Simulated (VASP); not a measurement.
# Hf7Cl (Im-3m) in VASP: single point with PBE

Aim: the single point of Hf7Cl with PBE.

Everything below comes from runs of VASP 6.6.1. Logs are shortened: lines on timing, memory, paths and dates and some standing lists are left out, and cuts for length are marked.

**1. The cell of the first run**

Symmetry: Im-3m, No. 229, cubic system. The conventional cell has a = 7.069 Å, b = 7.069 Å, c = 7.069 Å, α = 90.00°, β = 90.00°, γ = 90.00°. Hf (site symmetry 4/mmm) has 12 Hf at 3.06 to 3.53 Å and 2 Cl at 3.53 Å within 4.0 Å. Within 4.0 Å of Hf (site symmetry -3m) lie 12 Hf at 3.06 to 3.53 Å and 2 Cl at 3.06 Å. Within 4.0 Å of Cl (site symmetry m-3m) lie 14 Hf at 3.06 to 3.53 Å.

The cell was generated, and may not be a known phase.

**2. Single point, PBE**

File INCAR:

```
SYSTEM = Hf7Cl
PREC = Accurate ; ENCUT = 500
EDIFF = 1E-6 ; ISMEAR = 0
SIGMA = 0.2 ; LREAL = .False.
LASPH = .True. ; NELM = 120
ALGO = Normal ; ISIF = 2
LWAVE = .False. ; LCHARG = .False.
GGA = PE ; NBANDS = 48
GGA_COMPAT = .False.
```

File KPOINTS:

```
regular mesh
0
Gamma
  3 3 3
  0 0 0
```

File POSCAR:

```
Hf7Cl
1.0
   -3.5343458233      3.5343458233      3.5343458233
    3.5343458233     -3.5343458233      3.5343458233
    3.5343458233      3.5343458233     -3.5343458233
Hf Cl
7 1
Direct
    0.0000000000      0.5000000000      0.5000000000
    0.5000000000      0.5000000000      0.0000000000
    0.5000000000      0.0000000000      0.5000000000
    0.0000000000      0.0000000000      0.5000000000
    0.0000000000      0.5000000000      0.0000000000
    0.5000000000      0.0000000000      0.0000000000
    0.5000000000      0.5000000000      0.5000000000
    0.0000000000      0.0000000000      0.0000000000
```

Potentials or basis: VASP PAW PBE potentials, release 64 (Hf_pv, Cl).

On the command line:

```console
> cat potpaw_PBE.64/Hf_pv/POTCAR potpaw_PBE.64/Cl/POTCAR > POTCAR
> mpirun -np 1 vasp_std > vasp.out
```

OUTCAR:

```text
SYSTEM = Hf7Cl
   PREC = Accurate
   ENCUT = 500
   EDIFF = 1E-6
   ISMEAR = 0
   LREAL = .False.
   LASPH = .True.
   NELM = 120
   ISIF = 2
   GGA = PE

 ion  position               nearest neighbor table
   1  0.000  0.500  0.500-   4 3.06   5 3.06   6 3.06   7 3.06   5 3.06   4 3.06   7 3.06   6 3.06
                             2 3.53   2 3.53   3 3.53   3 3.53
   2  0.500  0.500  0.000-   4 3.06   5 3.06   6 3.06   7 3.06   7 3.06   6 3.06   5 3.06   4 3.06
                             3 3.53   1 3.53   1 3.53   3 3.53
   3  0.500  0.000  0.500-   4 3.06   5 3.06   6 3.06   7 3.06   6 3.06   7 3.06   4 3.06   5 3.06
                             2 3.53   1 3.53   1 3.53   2 3.53
   4  0.000  0.000  0.500-   1 3.06   2 3.06   3 3.06   8 3.06   8 3.06   1 3.06   3 3.06   2 3.06
                             7 3.53   5 3.53   5 3.53   6 3.53   7 3.53   6 3.53
   5  0.000  0.500  0.000-   1 3.06   2 3.06   3 3.06   8 3.06   1 3.06   8 3.06   2 3.06   3 3.06
                             7 3.53   4 3.53   4 3.53   7 3.53   6 3.53   6 3.53
   6  0.500  0.000  0.000-   1 3.06   2 3.06   3 3.06   8 3.06   3 3.06   2 3.06   8 3.06   1 3.06
                             7 3.53   7 3.53   4 3.53   4 3.53   5 3.53   5 3.53
   7  0.500  0.500  0.500-   1 3.06   2 3.06   3 3.06   8 3.06   2 3.06   3 3.06   1 3.06   8 3.06
                             6 3.53   6 3.53   4 3.53   5 3.53   4 3.53   5 3.53
   8  0.000  0.000  0.000-   4 3.06   5 3.06   6 3.06   7 3.06   4 3.06   5 3.06   6 3.06   7 3.06

  LATTYP: Found a body centered cubic cell.
 ALAT       =     7.0686916466

  Lattice vectors:

 A1 = (  -3.5343458233,   3.5343458233,   3.5343458233)
 A2 = (   3.5343458233,  -3.5343458233,   3.5343458233)
 A3 = (   3.5343458233,   3.5343458233,  -3.5343458233)

Analysis of symmetry for initial positions (statically):
=====================================================================
 Subroutine PRICEL returns:
 Original cell was already a primitive cell.

 Routine SETGRP: Setting up the symmetry group for a
 body centered cubic supercell.

 Subroutine GETGRP returns: Found 48 space group operations
 (whereof 48 operations were pure point group operations)
 out of a pool of 48 trial point group operations.

The static configuration has the point symmetry O_h .

Analysis of symmetry for dynamics (positions and initial velocities):
=====================================================================
 Subroutine PRICEL returns:
 Original cell was already a primitive cell.

 Routine SETGRP: Setting up the symmetry group for a
 body centered cubic supercell.

 Subroutine GETGRP returns: Found 48 space group operations
 (whereof 48 operations were pure point group operations)
 out of a pool of 48 trial point group operations.

The dynamic configuration has the point symmetry O_h .
[... 101 lines left out ...]
   NELECT =      77.0000    total number of electrons
   NUPDOWN=      -1.0000    fix difference up-down
   EMIN   =  10.00;   EMAX   =-10.00  energy-range for DOS
   EFERMI =   0.00;   METHOD = LEGACY
   ISMEAR =     0;   SIGMA  =   0.20  broadening in eV -4-tet -1-fermi 0-gaus
   EFERMI_NEDOS =   21; number of points for ismear=-14 and -15
   IALGO  =     38    algorithm
   IMIX   =      4    mixing-type and parameters
     AMIX     =   0.40;   BMIX     =  1.00
     AMIX_MAG =   1.60;   BMIX_MAG =  1.00
  volume/ion in A,a.u.               =      22.07       148.97
  Fermi-wavevector in a.u.,A,eV,Ry     =   1.241393  2.345893 20.967355  1.541057
  Thomas-Fermi vector in A             =   2.375793
   LORBIT       =      0    0 simple, 1 ext, 2 COOP (PROOUT), +10 PAW based schemes
   GGA     = PE    functional components
   LHFCALC =     F    Hartree Fock is set to
   AEXX    =    0.0000 exact exchange contribution
   IVDW    =     0    specifies the selected vdW correction
   LEPSILON=     F    determine dielectric tensor
   LRPA    =     F    only Hartree local field effects (RPA)
 non-spin polarized calculation
 Gauss-broadening in eV      SIGMA  =   0.20
  energy-cutoff  :      500.00
  volume of cell :      176.60
 maximum number of plane-waves:      4537
 NGX is ok and might be reduce to    48

 number of electron      77.0000000 magnetization

 Free energy of the ion-electron system (eV)
  ---------------------------------------------------
  ext. energy  EPLUGINS =         0.00000000
  ---------------------------------------------------
  free energy    TOTEN  =       -69.10057686 eV

  energy without entropy =      -68.75351399  energy(sigma->0) =      -68.92704542

 E-fermi :   4.9061     XC(G=0): -11.1289

 val. band max:        4.8846341185   @ k =   0.3333   0.3333   0.0000
 cond. band min:       4.9204875492   @ k =   0.3333   0.0000   0.0000
 fundamental gap:      0.0358534307
 Fermi energy:         4.9061144474

 k-point     1 :       0.0000    0.0000    0.0000
  band No.  band energies     occupation
      1     -25.9172      2.00000
      2     -25.9172      2.00000
      3     -25.9172      2.00000
      4     -25.9161      2.00000
      5     -25.9161      2.00000
      6     -25.9161      2.00000
[... 193 lines left out ...]
     47       6.7720      0.00000
     48       7.3075      0.00000

------------------------ aborting loop because EDIFF is reached ----------------------------------------

  FORCE on cell =-STRESS in cart. coord.  units (eV):
  Direction    XX          YY          ZZ          XY          YZ          ZX
  --------------------------------------------------------------------------------------
  -------------------------------------------------------------------------------------
  Total       -0.5959633     -0.5959633     -0.5959633     -0.0000000     -0.0000000     -0.0000000
  in kB       -5.4068334     -5.4068334     -5.4068334     -0.0000000     -0.0000000     -0.0000000
  external PRESSURE =      -5.4068334 kB  Pullay stress =       0.0000000 kB

 VOLUME and BASIS-vectors are now :
 -----------------------------------------------------------------------------
  energy-cutoff  :      500.00
  volume of cell :      176.60
      direct lattice vectors                 reciprocal lattice vectors
    -3.534345823  3.534345823  3.534345823     0.000000000  0.141468896  0.141468896
     3.534345823 -3.534345823  3.534345823     0.141468896  0.000000000  0.141468896
     3.534345823  3.534345823 -3.534345823     0.141468896  0.141468896  0.000000000

 POSITION                                       TOTAL-FORCE (eV/Angst)
 -----------------------------------------------------------------------------------
      3.53435      0.00000      0.00000         0.000000     -0.000000     -0.000000
      0.00000      0.00000      3.53435         0.000000      0.000000     -0.000000
      0.00000      3.53435      0.00000         0.000000      0.000000      0.000000
      1.76717      1.76717     -1.76717         0.000000     -0.000000     -0.000000
      1.76717     -1.76717      1.76717        -0.000000     -0.000000      0.000000
     -1.76717      1.76717      1.76717         0.000000      0.000000      0.000000
      1.76717      1.76717      1.76717        -0.000000      0.000000     -0.000000
      0.00000      0.00000      0.00000         0.000000      0.000000     -0.000000
 -----------------------------------------------------------------------------------
    total drift:                                0.000000      0.000000     -0.000000

  FREE ENERGIE OF THE ION-ELECTRON SYSTEM (eV)
  ---------------------------------------------------
  free  energy   TOTEN  =       -69.1005768553 eV

  energy  without entropy=      -68.7535139860  energy(sigma->0) =      -68.92704542
```

OSZICAR:

```text
N       E                     dE             d eps       ncg     rms          rms(c)
DAV:   1     0.357793031873E+03    0.35779E+03   -0.41030E+04   384   0.147E+03
DAV:   2    -0.446626810608E+02   -0.40246E+03   -0.38684E+03   440   0.376E+02
DAV:   3    -0.710621050813E+02   -0.26399E+02   -0.24381E+02   496   0.567E+01
DAV:   4    -0.721491319882E+02   -0.10870E+01   -0.10333E+01   472   0.112E+01
DAV:   5    -0.721891872663E+02   -0.40055E-01   -0.39983E-01   488   0.178E+00    0.114E+02
DAV:   6    -0.696500815380E+02    0.25391E+01   -0.39149E+00   504   0.918E+00    0.607E+01
DAV:   7    -0.691048124731E+02    0.54527E+00   -0.28220E+00   408   0.716E+00    0.104E+01
DAV:   8    -0.691121153382E+02   -0.73029E-02   -0.14670E-01   480   0.155E+00    0.229E+00
DAV:   9    -0.691016168539E+02    0.10498E-01   -0.37428E-02   504   0.875E-01    0.560E-01
DAV:  10    -0.691005795305E+02    0.10373E-02   -0.99888E-03   480   0.454E-01    0.313E-01
DAV:  11    -0.691005737676E+02    0.57629E-05   -0.76979E-04   464   0.119E-01    0.772E-02
DAV:  12    -0.691005751863E+02   -0.14187E-05   -0.68046E-05   488   0.416E-02    0.745E-02
DAV:  13    -0.691005774513E+02   -0.22651E-05   -0.10066E-05   472   0.164E-02    0.229E-02
DAV:  14    -0.691005762576E+02    0.11937E-05   -0.15625E-06   320   0.551E-03    0.806E-03
DAV:  15    -0.691005768553E+02   -0.59768E-06   -0.55772E-07   248   0.320E-03
   1 F= -.69100577E+02 E0= -.68927045E+02  d E =-.347063E+00
```

Wall time 49 s (1 thread of Intel Xeon (Emerald Rapids), shared host); peak memory 0.31 GiB.

Results:

* Free energy: -69.1006 eV
* Pressure: -0.5 GPa
* Band gap on the k mesh: zero (an odd number of electrons rules out a gap without spin polarisation)

Caveat: the k points lie up to 0.42 Å⁻¹ apart, too coarse for converged energies and pressures of a metal; spin-orbit coupling is left out, which moves the levels of the heavy elements.

The gap in the log of VASP goes by the Fermi energy; the results here count the filled bands.